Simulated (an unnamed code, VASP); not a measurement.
**Two plane-wave programs on BH3**

```
B H
1.0
     5.63242    0.00000    0.00000
     0.00000    5.63242    0.00000
     0.00000    0.00000   25.37749
B H
1 3
Direct
  0.87630 0.87630 0.61743
  0.92886 0.67952 0.63503
  0.68067 0.92869 0.63556
  0.01927 0.01731 0.63678
```

Alike in both runs: task single point; functional PBE; dispersion D3(BJ); k mesh 4 × 4 × 1; occupations gaussian, width 0.1 eV; no spin polarisation.

|  | VASP | unnamed code |
| --- | --- | --- |
| version | VASP 6.6.1 | unnamed code |
| potentials or method | VASP PAW PBE potentials, release 64 (B, H) | scalar-relativistic, plane waves, PAW |
| plane-wave cutoff (eV) | 520 | 420 |
| valence electrons in the cell | 6 | 6 |

```tsv
	VASP	unnamed code	unnamed code less VASP
gap on the k mesh at the Fermi level (eV)	3.63	3.62	-0.015
rms of the force components (eV/Å)	1.741	1.743	+0.0024
```

Atom by atom the forces differ by 0.004 eV/Å (rms over components).

Cost of the runs:

- unnamed code: 4.5 s of wall time on 2 threads of an Arm Neoverse V1, started by `dft run input.yaml --threads 2 --pin off --max-ram 6144MiB --backend cpu --events-out ev --progress --plain --runs-dir out`.

Each run was timed once on a shared host, so it is rough. A time includes anything else that the run computed. The unnamed code was a development build.
